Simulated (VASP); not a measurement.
Input of a VASP 6.6.1 run:

The input INCAR:

```
SYSTEM = VSi16
ALGO = Normal
EDIFF = 1E-7
ENCUT = 520
GGA = PS
ISIF = 2
ISMEAR = 0
LASPH = .True.
LCHARG = .False.
LDAU = .True.
LDAUJ = 0 0
LDAUL = 2 -1
LDAUPRINT = 1
LDAUTYPE = 2
LDAUU = 3 0
LMAXMIX = 4
LREAL = Auto
LWAVE = .False.
NBANDS = 52
NELM = 150
PREC = Accurate
SIGMA = 0.05
```

File KPOINTS:

```
k-points
0
Gamma
  3 3 3
  0 0 0
```

Contents of POSCAR:

```
VSi16
1.0
    0.0000000000      5.4370000000      5.4370000000
    5.4370000000      0.0000000000      5.4370000000
    5.4370000000      5.4370000000      0.0000000000
V Si
1 16
Direct
    0.2500000000      0.2500000000      0.2500000000
    1.0000000000      1.0000000000      0.0000000000
    0.9982754286      0.9982754286      0.5017245714
    0.9982754286      0.5017245714      0.9982754286
    0.9982754286      0.5017245714      0.5017245714
    0.5017245714      0.9982754286      0.9982754286
    0.5017245714      0.9982754286      0.5017245714
    0.5017245714      0.5017245714      0.9982754286
    0.5000000000      0.5000000000      0.5000000000
    0.1202329609      0.1202329609      0.1202329609
    0.1202329609      0.1202329609      0.6393011174
    0.1202329609      0.6393011174      0.1202329609
    0.1280489191      0.6239836936      0.6239836936
    0.6393011174      0.1202329609      0.1202329609
    0.6239836936      0.1280489191      0.6239836936
    0.6239836936      0.6239836936      0.1280489191
    0.6239836936      0.6239836936      0.6239836936
```

Potentials or basis: VASP PAW PBE potentials, release 64 (V_sv, Si).

Run with:

```console
$ cat potpaw_PBE.64/V_sv/POTCAR potpaw_PBE.64/Si/POTCAR > POTCAR
$ mpirun -np 1 vasp_std > vasp.out
```

Question: Estimate the band gap on the k mesh.

Answer: Zero (an odd number of electrons rules out a gap without spin polarisation).

Question: Estimate the largest force.

Answer: 0.903 eV/Å.

Question: Estimate the pressure.

Answer: 0.2 GPa.

Forces in eV/Å, atoms in the order of the input:
```
V    0.000  0.000  0.000
Si   0.000  0.000  0.000
Si   0.000  0.000 -0.059
Si   0.000 -0.059  0.000
Si   0.059  0.000  0.000
Si  -0.059  0.000  0.000
Si   0.000  0.059  0.000
Si   0.000  0.000  0.059
Si   0.000  0.000  0.000
Si   0.521  0.521  0.521
Si  -0.521 -0.521  0.521
Si  -0.521  0.521 -0.521
Si  -0.056  0.056  0.056
Si   0.521 -0.521 -0.521
Si   0.056 -0.056  0.056
Si   0.056  0.056 -0.056
Si  -0.056 -0.056 -0.056
```

Caveat: the PAW data sets were made with another functional, which shifts forces and pressure a little; an odd number of electrons without spin polarisation forces a metal; a magnetic or distorted state may lie lower; U without spin polarisation on a metal has little footing; the U is typed as a test and isn't derived for this compound.

Time and hardware: the PBEsol+U single point behind this (17 atoms in its input) needed 1.7 min (wall time) on one MPI rank of Intel Xeon 6975P-C (Granite Rapids). The host was shared, so the time is rough.
